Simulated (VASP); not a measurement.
# NiCl: single point with r2SCAN

Crystal: NiCl.

```xyz
2
Lattice="3.0599 0.0000 0.0000 0.0000 3.0599 0.0000 0.0000 0.0000 3.0599" Properties=species:S:1:pos:R:3 pbc="T T T"
Ni    1.5300    1.5300    1.5300
Cl    0.0000    0.0000    0.0000
```

```
Program                : VASP 6.6.1
Task                   : single point
Functional             : r2SCAN
Potentials or basis    : VASP PAW PBE potentials, release 64 (Ni, Cl)
Cutoff                 : 660 eV
k mesh                 : 5 × 5 × 5
Occupations            : fermi-dirac, width 0.1 eV
Spin                   : no spin polarisation
Dipole correction      : no
Further INCAR settings : ALGO = Normal; EDIFF = 1e-06; NBANDS = 16
```

- Pressure: 0.0 GPa
- Band gap on the k mesh: zero (an odd number of electrons rules out a gap without spin polarisation)

Levels at points of the mesh, in eV from the Fermi level:
```csv
k point,band 7,band 8,band 9,band 10,band 11,band 12
"(0.00, 0.00, 0.00)",-0.69,-0.69,-0.69,0.70,7.91,7.91
```

Wall time 71 s on 1 thread of Intel Xeon 8259CL, with other jobs on the host, peak memory 0.16 GiB.

Caveat: the k points lie up to 0.41 Å⁻¹ apart, too coarse for converged energies and pressures of a metal; the PAW data sets were made with another functional, which shifts forces and pressure a little; an odd number of electrons without spin polarisation forces a metal; a magnetic or distorted state may lie lower; the run has no spin polarisation; semilocal functionals often make such compounds metallic where correlation or magnetic order opens a gap, which also shifts bond lengths. With open d or f shells a metallic result of r2SCAN can be an artefact of self-interaction; +U or a hybrid may open a gap.
